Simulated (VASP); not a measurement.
# HfWS4 (P-6m2) in VASP: notebook

Runs on HfWS4. Level: PBE. Tasks: single point.

Everything below comes from runs of VASP 6.6.1. Logs are shortened: lines on timing, memory, paths and dates and some standing lists are left out, and cuts for length are marked.

**1. The cell of the first run**

It takes space group P-6m2 (No. 187, hexagonal). Conventional cell: a = 6.339 Å, b = 6.339 Å, c = 3.228 Å, α = 90.00°, β = 90.00°, γ = 120.00°. Hf (site symmetry -6m2) has 2 Hf at 3.23 Å and 15 S at 3.56 to 3.66 Å and 3 W at 3.66 Å within 4.2 Å. W (site symmetry -6m2) has 6 S at 2.39 Å and 2 W at 3.23 Å within 3.3 Å. S (site symmetry -6m2) has 8 S at 2.49 to 3.23 Å within 3.3 Å. S (site symmetry mm2) has 2 W at 2.39 Å and 8 S at 2.49 to 3.28 Å within 3.3 Å.

The cell was generated, and may not be a known phase.

**2. Single point, PBE**

Input file INCAR:

```
SYSTEM = HfWS4
PREC = Accurate ; ENCUT = 520
EDIFF = 1E-6 ; ISMEAR = 0
SIGMA = 0.1 ; LREAL = .False.
LASPH = .True. ; NELM = 60
ALGO = Normal ; ISIF = 2
LWAVE = .False. ; LCHARG = .False.
GGA = PE ; NBANDS = 33
```

Input file KPOINTS:

```
Automatic mesh
0
Gamma
  3 3 6
  0 0 0
```

Input file POSCAR:

```
HfWS4
1.0
    6.3387120456      0.0000000000      0.0000000000
   -3.1693560228      5.4894856587      0.0000000000
    0.0000000000      0.0000000000      3.2277719992
Hf W S
1 1 4
Direct
    0.6666666667      0.3333333333      0.0000000000
    0.0000000000      0.0000000000      0.0000000000
    0.3333333333      0.6666666667      0.0000000000
    0.6784361071      0.8392180535      0.5000000000
    0.1607819465      0.8392180535      0.5000000000
    0.1607819465      0.3215638929      0.5000000000
```

Potentials or basis: VASP PAW PBE potentials, release 64 (Hf_pv, W_sv, S).

On the command line:

```
> cat potpaw_PBE.64/Hf_pv/POTCAR potpaw_PBE.64/W_sv/POTCAR potpaw_PBE.64/S/POTCAR > POTCAR
> mpirun -np 1 vasp_std > vasp.out
```

OUTCAR:

```text
SYSTEM = HfWS4
   PREC = Accurate
   ENCUT = 520
   EDIFF = 1E-6
   ISMEAR = 0
   LREAL = .False.
   LASPH = .True.
   NELM = 60
   ISIF = 2
   GGA = PE

 ion  position               nearest neighbor table
   1  0.667  0.333  0.000-   2 3.66   2 3.66   2 3.66
   2  0.000  0.000  0.000-   6 2.39   6 2.39   4 2.39   4 2.39   5 2.39   5 2.39   1 3.66   1 3.66
                             1 3.66
   3  0.333  0.667  0.000-   5 2.49   5 2.49   6 2.49   6 2.49   4 2.49   4 2.49
   4  0.678  0.839  0.500-   2 2.39   2 2.39   3 2.49   3 2.49
   5  0.161  0.839  0.500-   2 2.39   2 2.39   3 2.49   3 2.49
   6  0.161  0.322  0.500-   2 2.39   2 2.39   3 2.49   3 2.49

  LATTYP: Found a hexagonal cell.
 ALAT       =     6.3387120456
 C/A-ratio  =     0.5092157486

  Lattice vectors:

 A1 = (   6.3387120456,   0.0000000000,   0.0000000000)
 A2 = (  -3.1693560228,   5.4894856587,   0.0000000000)
 A3 = (   0.0000000000,   0.0000000000,   3.2277719992)

Analysis of symmetry for initial positions (statically):
=====================================================================
 Subroutine PRICEL returns:
 Original cell was already a primitive cell.

 Routine SETGRP: Setting up the symmetry group for a
 hexagonal supercell.

 Subroutine GETGRP returns: Found 12 space group operations
 (whereof 12 operations were pure point group operations)
 out of a pool of 24 trial point group operations.

The static configuration has the point symmetry D_3h.

Analysis of symmetry for dynamics (positions and initial velocities):
=====================================================================
 Subroutine PRICEL returns:
 Original cell was already a primitive cell.

 Routine SETGRP: Setting up the symmetry group for a
 hexagonal supercell.

 Subroutine GETGRP returns: Found 12 space group operations
 (whereof 12 operations were pure point group operations)
 out of a pool of 24 trial point group operations.

The dynamic configuration has the point symmetry D_3h.

 Subroutine INISYM returns: Found 12 space group operations
 (whereof 12 operations are pure point group operations),
 and found     1 'primitive' translations

----------------------------------------------------------------------------------------

                                     Primitive cell

  volume of cell :     112.3144

  direct lattice vectors                    reciprocal lattice vectors
     6.338712046  0.000000000  0.000000000     0.157760755  0.091083215  0.000000000
    -3.169356023  5.489485659  0.000000000     0.000000000  0.182166429  0.000000000
     0.000000000  0.000000000  3.227771999     0.000000000  0.000000000  0.309811226

  length of vectors
     6.338712046  6.338712046  3.227771999     0.182166429  0.182166429  0.309811226

  position of ions in fractional coordinates (direct lattice)
     0.666666667  0.333333333  0.000000000
     0.000000000  0.000000000  0.000000000
     0.333333333  0.666666667  0.000000000
     0.678436107  0.839218053  0.500000000
     0.160781947  0.839218053  0.500000000
     0.160781947  0.321563893  0.500000000

  ion indices of the primitive-cell ions
   primitive index   ion index
                 1           1
                 2           2
                 3           3
                 4           4
                 5           5
                 6           6

----------------------------------------------------------------------------------------

 KPOINTS: Automatic mesh

Automatic generation of k-mesh.
 Grid dimensions read from file:
 generate k-points for:    3    3    6

 Generating k-lattice:

  Cartesian coordinates                     Fractional coordinates (reciprocal lattice)
     0.052586918  0.030361072  0.000000000     0.333333333  0.000000000  0.000000000
     0.000000000  0.060722143  0.000000000     0.000000000  0.333333333  0.000000000
     0.000000000  0.000000000  0.051635204     0.000000000  0.000000000  0.166666667

  Length of vectors
     0.060722143  0.060722143  0.051635204

  Shift w.r.t. Gamma in fractional coordinates (k-lattice)
     0.000000000  0.000000000  0.000000000

 Subroutine IBZKPT returns following result:
 ===========================================

 Found     12 irreducible k-points:

 Following reciprocal coordinates:
            Coordinates               Weight
  0.000000  0.000000  0.000000      1.000000
  0.333333  0.000000  0.000000      6.000000
  0.333333  0.333333  0.000000      2.000000
  0.000000  0.000000  0.166667      2.000000
  0.333333  0.000000  0.166667     12.000000
  0.333333  0.333333  0.166667      4.000000
  0.000000  0.000000  0.333333      2.000000
  0.333333  0.000000  0.333333     12.000000
  0.333333  0.333333  0.333333      4.000000
  0.000000  0.000000  0.500000      1.000000
  0.333333  0.000000  0.500000      6.000000
  0.333333  0.333333  0.500000      2.000000
   k-points           NKPTS =     12   k-points in BZ     NKDIM =     12   number of bands    NBANDS=     33
   number of dos      NEDOS =    301   number of ions     NIONS =      6
   total plane-waves  NPLWV =  55296
   dimension x,y,z NGX =    48 NGY =   48 NGZ =   24
   dimension x,y,z NGXF=    96 NGYF=   96 NGZF=   48
   ions per type =               1   1   4
   NGX,Y,Z   is equivalent  to a cutoff of  12.59, 12.59, 12.36 a.u.
   NGXF,Y,Z  is equivalent  to a cutoff of  25.18, 25.18, 24.72 a.u.
 SYSTEM =  HfWS4
   PREC   = accura    normal or accurate (medium, high low for compatibility)
   ISTART =      0    job   : 0-new  1-cont  2-samecut
   ICHARG =      2    charge: 1-file 2-atom 10-const
   ISPIN  =      1    spin polarized calculation?
   LNONCOLLINEAR =      F non collinear calculations
   LSORBIT =      F    spin-orbit coupling
   LASPH  =      T    aspherical Exc in radial PAW
   ENCUT  =  520.0 eV  38.22 Ry    6.18 a.u.  11.79 11.79  6.00*2*pi/ulx,y,z
   NELM   =     60;   NELMIN=  2; NELMDL= -5     # of ELM steps
   EDIFF  = 0.1E-05   stopping-criterion for ELM
   LREAL  =      F    real-space projection
   EDIFFG = 0.1E-04   stopping-criterion for IOM
   NSW    =      0    number of steps for IOM
   IBRION =     -1    ionic relax: 0-MD 1-quasi-New 2-CG
   NFREE  =      0    steps in history (QN), initial steepest desc. (CG)
   ISIF   =      2    stress and relaxation
   ISYM   =      2    0-nonsym 1-usesym 2-fastsym
   POTIM  = 0.5000    time-step for ionic-motion
   TEBEG  =    0.0;   TEEND  =   0.0 temperature during run
   PSTRESS=    0.0 pullay stress
   NELECT =      48.0000    total number of electrons
   NUPDOWN=      -1.0000    fix difference up-down
   EMIN   =  10.00;   EMAX   =-10.00  energy-range for DOS
   EFERMI =   0.00;   METHOD = LEGACY
   ISMEAR =     0;   SIGMA  =   0.10  broadening in eV -4-tet -1-fermi 0-gaus
   EFERMI_NEDOS =   21; number of points for ismear=-14 and -15
   IALGO  =     38    algorithm
   IMIX   =      4    mixing-type and parameters
     AMIX     =   0.40;   BMIX     =  1.00
     AMIX_MAG =   1.60;   BMIX_MAG =  1.00
  volume/ion in A,a.u.               =      18.72       126.32
  Fermi-wavevector in a.u.,A,eV,Ry     =   1.233133  2.330284 20.689264  1.520618
  Thomas-Fermi vector in A             =   2.367876
   LORBIT       =      0    0 simple, 1 ext, 2 COOP (PROOUT), +10 PAW based schemes
   GGA     = PE    functional components
   LHFCALC =     F    Hartree Fock is set to
   AEXX    =    0.0000 exact exchange contribution
   IVDW    =     0    specifies the selected vdW correction
   LEPSILON=     F    determine dielectric tensor
   LRPA    =     F    only Hartree local field effects (RPA)
 non-spin polarized calculation
 Gauss-broadening in eV      SIGMA  =   0.10
  energy-cutoff  :      520.00
  volume of cell :      112.31
 maximum number of plane-waves:      3060
 NGX is ok and might be reduce to    48

 number of electron      47.9999996 magnetization

 Free energy of the ion-electron system (eV)
  ---------------------------------------------------
  ext. energy  EPLUGINS =         0.00000000
  ---------------------------------------------------
  free energy    TOTEN  =       -36.40001810 eV

  energy without entropy =      -36.37337926  energy(sigma->0) =      -36.38669868

 E-fermi :   7.1017     XC(G=0): -10.8869

 val. band max:        7.0974993989   @ k =   0.3333   0.0000   0.3333
 cond. band min:       7.1905594016   @ k =   0.3333   0.3333   0.5000
 fundamental gap:      0.0930600027
 Fermi energy:         7.1016721561

 k-point     1 :       0.0000    0.0000    0.0000
  band No.  band energies     occupation
      1     -67.2753      2.00000
      2     -31.5574      2.00000
      3     -31.5175      2.00000
      4     -31.5175      2.00000
      5     -25.5153      2.00000
      6     -25.5153      2.00000
[... 25 lines left out ...]
     32       9.1688      0.00000
     33       9.9801      0.00000

 k-point     2 :       0.3333    0.0000    0.0000
  band No.  band energies     occupation
      1     -67.2753      2.00000
      2     -31.5574      2.00000
      3     -31.5175      2.00000
      4     -31.5175      2.00000
      5     -25.5155      2.00000
      6     -25.5153      2.00000
[... 25 lines left out ...]
     32       9.5781      0.00000
     33       9.8448      0.00000

 k-point     3 :       0.3333    0.3333    0.0000
  band No.  band energies     occupation
      1     -67.2753      2.00000
      2     -31.5574      2.00000
      3     -31.5175      2.00000
      4     -31.5174      2.00000
      5     -25.5155      2.00000
      6     -25.5153      2.00000
[... 25 lines left out ...]
     32       9.7670      0.00000
     33       9.9199      0.00000

 k-point     4 :       0.0000    0.0000    0.1667
  band No.  band energies     occupation
      1     -67.2734      2.00000
      2     -31.6160      2.00000
      3     -31.5100      2.00000
      4     -31.5100      2.00000
      5     -25.5076      2.00000
      6     -25.5076      2.00000
[... 25 lines left out ...]
     32       9.5416      0.00000
     33      11.4603      0.00000

 k-point     5 :       0.3333    0.0000    0.1667
  band No.  band energies     occupation
      1     -67.2734      2.00000
      2     -31.6160      2.00000
      3     -31.5100      2.00000
      4     -31.5100      2.00000
      5     -25.5078      2.00000
      6     -25.5076      2.00000
[... 25 lines left out ...]
     32       9.4605      0.00000
     33      10.9205      0.00000

 k-point     6 :       0.3333    0.3333    0.1667
  band No.  band energies     occupation
      1     -67.2735      2.00000
      2     -31.6160      2.00000
      3     -31.5101      2.00000
      4     -31.5100      2.00000
      5     -25.5078      2.00000
      6     -25.5076      2.00000
[... 25 lines left out ...]
     32       9.3732      0.00000
     33      11.0813      0.00000

 k-point     7 :       0.0000    0.0000    0.3333
  band No.  band energies     occupation
      1     -67.2697      2.00000
      2     -31.7315      2.00000
      3     -31.4950      2.00000
      4     -31.4950      2.00000
      5     -25.4922      2.00000
      6     -25.4922      2.00000
[... 25 lines left out ...]
     32       9.2910      0.00000
     33      11.5865      0.00000

 k-point     8 :       0.3333    0.0000    0.3333
  band No.  band energies     occupation
      1     -67.2697      2.00000
      2     -31.7315      2.00000
      3     -31.4950      2.00000
      4     -31.4950      2.00000
      5     -25.4923      2.00000
      6     -25.4922      2.00000
[... 25 lines left out ...]
     32       9.7666      0.00000
     33      11.6507      0.00000

 k-point     9 :       0.3333    0.3333    0.3333
  band No.  band energies     occupation
      1     -67.2697      2.00000
      2     -31.7314      2.00000
      3     -31.4951      2.00000
      4     -31.4950      2.00000
      5     -25.4924      2.00000
      6     -25.4922      2.00000
[... 25 lines left out ...]
     32       9.3637      0.00000
     33      11.8228      0.00000

 k-point    10 :       0.0000    0.0000    0.5000
  band No.  band energies     occupation
      1     -67.2678      2.00000
      2     -31.7883      2.00000
      3     -31.4875      2.00000
      4     -31.4875      2.00000
      5     -25.4845      2.00000
      6     -25.4845      2.00000
[... 25 lines left out ...]
     32       9.3148      0.00000
     33      10.8862      0.00000

 k-point    11 :       0.3333    0.0000    0.5000
  band No.  band energies     occupation
      1     -67.2678      2.00000
      2     -31.7882      2.00000
      3     -31.4875      2.00000
      4     -31.4875      2.00000
      5     -25.4846      2.00000
      6     -25.4845      2.00000
[... 25 lines left out ...]
     32      10.3642      0.00000
     33      11.6389      0.00000

 k-point    12 :       0.3333    0.3333    0.5000
  band No.  band energies     occupation
      1     -67.2678      2.00000
      2     -31.7882      2.00000
      3     -31.4875      2.00000
      4     -31.4875      2.00000
      5     -25.4846      2.00000
      6     -25.4845      2.00000
[... 25 lines left out ...]
     32      10.3903      0.00000
     33      11.6814      0.00000

------------------------ aborting loop because EDIFF is reached ----------------------------------------

  FORCE on cell =-STRESS in cart. coord.  units (eV):
  Direction    XX          YY          ZZ          XY          YZ          ZX
  --------------------------------------------------------------------------------------
  -------------------------------------------------------------------------------------
  Total       -0.1871425     -0.1871425     -0.1788181      0.0000000     -0.0000000      0.0000000
  in kB       -2.6696074     -2.6696074     -2.5508595      0.0000000     -0.0000000      0.0000000
  external PRESSURE =      -2.6300248 kB  Pullay stress =       0.0000000 kB

 VOLUME and BASIS-vectors are now :
 -----------------------------------------------------------------------------
  energy-cutoff  :      520.00
  volume of cell :      112.31
      direct lattice vectors                 reciprocal lattice vectors
     6.338712046  0.000000000  0.000000000     0.157760755  0.091083215  0.000000000
    -3.169356023  5.489485659  0.000000000     0.000000000  0.182166429  0.000000000
     0.000000000  0.000000000  3.227771999     0.000000000  0.000000000  0.309811226

 POSITION                                       TOTAL-FORCE (eV/Angst)
 -----------------------------------------------------------------------------------
      3.16936      1.82983      0.00000         0.000000      0.000000      0.000000
      0.00000      0.00000      0.00000         0.000000      0.000000      0.000000
     -0.00000      3.65966      0.00000         0.000000      0.000000      0.000000
      1.64063      4.60688      1.61389        -0.007294     -0.004211     -0.000000
     -1.64063      4.60688      1.61389         0.007294     -0.004211     -0.000000
      0.00000      1.76522      1.61389         0.000000      0.008422      0.000000
 -----------------------------------------------------------------------------------
    total drift:                               -0.000000      0.000000      0.000000

  FREE ENERGIE OF THE ION-ELECTRON SYSTEM (eV)
  ---------------------------------------------------
  free  energy   TOTEN  =       -36.4000180974 eV

  energy  without entropy=      -36.3733792609  energy(sigma->0) =      -36.38669868
```

Run time: 58 s. Hardware: 1 thread of Intel Xeon Platinum 8375C at 2.90GHz (Ice Lake), shared host; peak memory 0.24 GiB.

Results:

```
Free energy            : -36.4000 eV
Pressure               : -0.3 GPa
Largest force          : 0.008 eV/Å
Band gap on the k mesh : zero (bands 24 and 25 overlap by 0.63 eV)
```

Forces on the atoms (eV/Å):
```
Hf   0.000  0.000  0.000
W    0.000  0.000  0.000
S    0.000  0.000  0.000
S   -0.007 -0.004  0.000
S    0.007 -0.004  0.000
S    0.000  0.008  0.000
```

Caveat: the k points lie up to 0.38 Å⁻¹ apart, too coarse for converged energies and pressures of a metal; spin-orbit coupling is left out, which moves the levels of the heavy elements.

[end of part 1 of 3]

The gap in the log of VASP goes by the Fermi energy; the results here count the filled bands.